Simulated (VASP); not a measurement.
A run of VASP 6.6.1 is set up as follows.

File INCAR:

```
ALGO = Normal ; EDIFF = 1E-6
ENCUT = 520 ; GGA = PE
ISIF = 2 ; ISMEAR = 0
ISPIN = 2 ; LASPH = True
LCHARG = False ; LDAU = True
LDAUJ = 0 0 0 ; LDAUL = -1 3 -1
LDAUPRINT = 1 ; LDAUTYPE = 2
LDAUU = 0 4 0 ; LMAXMIX = 6
LORBIT = 11 ; LREAL = False
LWAVE = False ; MAGMOM = 0 7.08 0 0
NBANDS = 32 ; NELM = 150
PREC = Accurate ; SIGMA = 0.05
```

Contents of KPOINTS:

```
k-points
0
Gamma
  10 10 10
```

POSCAR

```
CmAgO2
1.0
    1.8228982170      1.0524507763      5.4419188015
   -1.8228982170      1.0524507763      5.4419188015
    0.0000000000     -2.1049015526      5.4419188015
Ag Cm O
1 1 2
Direct
    0.5000000000      0.5000000000      0.5000000000
    0.0000000000      0.0000000000      0.0000000000
    0.2629762999      0.2629762999      0.2629762999
    0.7370237001      0.7370237001      0.7370237001
```

Potentials or basis: VASP PAW PBE potentials, release 64 (Ag, Cm, O).

Run with:

```console
$ cat potpaw_PBE.64/Ag/POTCAR potpaw_PBE.64/Cm/POTCAR potpaw_PBE.64/O/POTCAR > POTCAR
$ mpirun -np 1 vasp_std > vasp.out
```

**Question.** Predict the largest force.

**Answer.** 0.018 eV/Å.

**Question.** Predict the pressure.

**Answer.** -0.4 GPa.

**Question.** Predict the net moment.

**Answer.** 7.00 μB per cell.

**Question.** What does it give for the band gap on the k mesh?

**Answer.** 0.08 eV (least direct gap 0.60 eV).

Eigenvalues of the final occupation matrices:
| site | spin | trace | eigenvalues |
| --- | --- | --- | --- |
| site 2 f | 1 | 6.99 | 0.99 1.00 1.00 1.00 1.00 1.00 1.01 |
| site 2 f | 2 | 0.14 | 0.00 0.01 0.01 0.01 0.03 0.03 0.05 |

Caveat: the magnetic or orbital state may not be the lowest; spin-orbit coupling is left out, which moves the levels of the heavy elements. A k mesh can miss the band edges.

Run time: the PBE+U single point behind this (4 atoms in its input) took 59 min of wall time on one MPI rank of AMD EPYC 9R14 (Zen 4). The host was shared, so the time is rough.
